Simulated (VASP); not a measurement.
Input of a VASP 6.6.1 run:

The input INCAR:

```
PREC     = Accurate       # precision mode
ENCUT    = 400            # plane-wave cutoff, eV
EDIFF    = 1E-6           # SCF threshold, eV
ISMEAR   = -1             # smearing method
SIGMA    = 0.15           # smearing width, eV
LREAL    = F              # projectors in reciprocal space
LASPH    = T              # aspherical terms in the spheres
NELM     = 120            # most SCF steps
ALGO     = Normal         # electronic algorithm
ISIF     = 2              # what is computed and relaxed
LWAVE    = F              # write WAVECAR
LCHARG   = F              # write CHGCAR
GGA      = PE             # functional
NBANDS   = 70             # bands
GGA_COMPAT= F
```

KPOINTS

```
Automatic mesh
0
Gamma
  2 2 2
```

File POSCAR:

```
Rh
1.0
    0.0000000000      3.8014880000      3.8014880000
    3.8014880000      0.0000000000      3.8014880000
    3.8014880000      3.8014880000      0.0000000000
Rh
8
Direct
    0.0019856698     -0.0032493855      0.0046748799
    0.0013376341      0.0013342144      0.5010972019
    0.0097238239      0.4961575573     -0.0071258939
    0.0001958444      0.4998270414      0.4982145149
    0.4969372519      0.0017190637     -0.0015930604
    0.4991875550     -0.0056163534      0.5044068270
    0.4979143693      0.5010084209      0.0006611885
    0.4941845141      0.5089618855      0.5011883505
```

Potentials or basis: VASP PAW PBE potentials, release 64 (Rh_pv).

Command:

```console
$ cat potpaw_PBE.64/Rh_pv/POTCAR > POTCAR
$ mpirun -np 1 vasp_std > vasp.out
```

Problem. Predict the largest force.

Solution. 1.306 eV/Å.

Problem. What does it give for the band gap on the k mesh?

Solution. Zero (bands 60 and 61 overlap by 1.75 eV).

Problem. Predict the pressure.

Solution. -1.4 GPa.

Stress tensor (GPa, compression positive):
```
-1.34 -0.12 -0.01
-0.12 -1.45  0.03
-0.01  0.03 -1.31
```

Caveat: the k points lie up to 0.72 Å⁻¹ apart, too coarse for converged energies and pressures of a metal; forces of over 1 eV/Å act on the atoms, so gaps and moduli don't describe the material at rest.

Run time: the PBE single point behind this (8 atoms in its input) took 60 s (wall time) on one MPI rank of Intel Xeon 8259CL. The host was shared with other jobs.
